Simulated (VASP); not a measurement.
A run of VASP 6.6.1 is set up as follows.

Contents of INCAR:

```
ALGO     = Normal         # electronic algorithm
EDIFF    = 1E-6           # SCF threshold, eV
ENCUT    = 600            # plane-wave cutoff, eV
GGA      = PE             # functional
GGA_COMPAT= False        
ISIF     = 2              # what is computed and relaxed
ISMEAR   = -1             # smearing method
LASPH    = True           # aspherical terms in the spheres
LCHARG   = False          # write CHGCAR
LREAL    = False          # projectors in reciprocal space
LWAVE    = False          # write WAVECAR
NBANDS   = 7              # bands
NELM     = 120            # most SCF steps
PREC     = Accurate       # precision mode
SIGMA    = 0.05           # smearing width, eV
```

File KPOINTS:

```
k-points
0
Gamma
  20 20 18
```

POSCAR

```
Be
1.0
    1.8409843339      0.0000000000      0.0000000000
   -0.9204921669      1.5943392011      0.0000000000
    0.0000000000      0.0000000000      1.8361078304
Be
1
Direct
    0.0000000000      0.0000000000      0.0000000000
```

Potentials or basis: VASP PAW PBE potentials, release 64 (Be).

Run with:

```console
$ cat potpaw_PBE.64/Be/POTCAR > POTCAR
$ mpirun -np 1 vasp_std > vasp.out
```

(1) Predict the pressure.

(2) What does it give for the band gap on the k mesh?

Results:

(1) 119.9 GPa.

(2) zero (bands 1 and 2 overlap by 6.06 eV).

Caveat: the cell stands under pressure.

Time and hardware: the PBE single point behind this needed 10 s of wall time on one MPI rank of Intel Xeon (Emerald Rapids). The host was shared, so the time is rough.
